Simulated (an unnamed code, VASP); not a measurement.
## SnO2 in VASP and in the unnamed code

```
Sn O
1.0
     4.85076    0.00000    0.00000
     0.00000    4.85076    0.00000
     0.00000    0.00000    3.12392
Sn O
2 4
Cartesian
  0.0000 0.0000 0.0000
  2.4254 2.4254 1.5620
  1.4793 1.4793 0.0000
  3.9047 0.9461 1.5620
  0.9461 3.9047 1.5620
  3.3715 3.3715 0.0000
```

Alike in both runs: task relaxation of cell and atoms; functional PBE; k mesh 6 × 6 × 8; occupations gaussian, width 0.05 eV; no spin polarisation.

|  | VASP | unnamed code |
| --- | --- | --- |
| version | VASP 6.6.1 | unnamed code |
| potentials or method | VASP PAW PBE potentials, release 64 (Sn_d, O) | scalar-relativistic, plane waves, PAW |
| plane-wave cutoff (eV) | 600 | 420 |
| valence electrons in the cell | 52 | 52 |

VASP gave:

- gap on the k mesh at the Fermi level, each at its own relaxed structure (eV): 0.64
- relaxed volume (Å³/atom): 12.60
- relaxed length of the cell vector where the two differ most in proportion (Å): 3.243

Question: Which values does the unnamed code return?

Answer: gap on the k mesh at the Fermi level, each at its own relaxed structure (eV): 0.68; relaxed volume (Å³/atom): 12.58; relaxed length of the cell vector where the two differ most in proportion (Å): 3.238.

Run times:

- unnamed code: 19 s of wall time on 8 threads (processor not recorded), started by `dft run input.yaml --threads 8 --pin off --max-ram 12288MiB --backend cpu --events-out ev --progress --plain --runs-dir out`.

Each run was timed once on a host shared with other jobs, which can slow it. The unnamed code's time covers its whole relaxation, of 8 steps. The unnamed code was a development build.
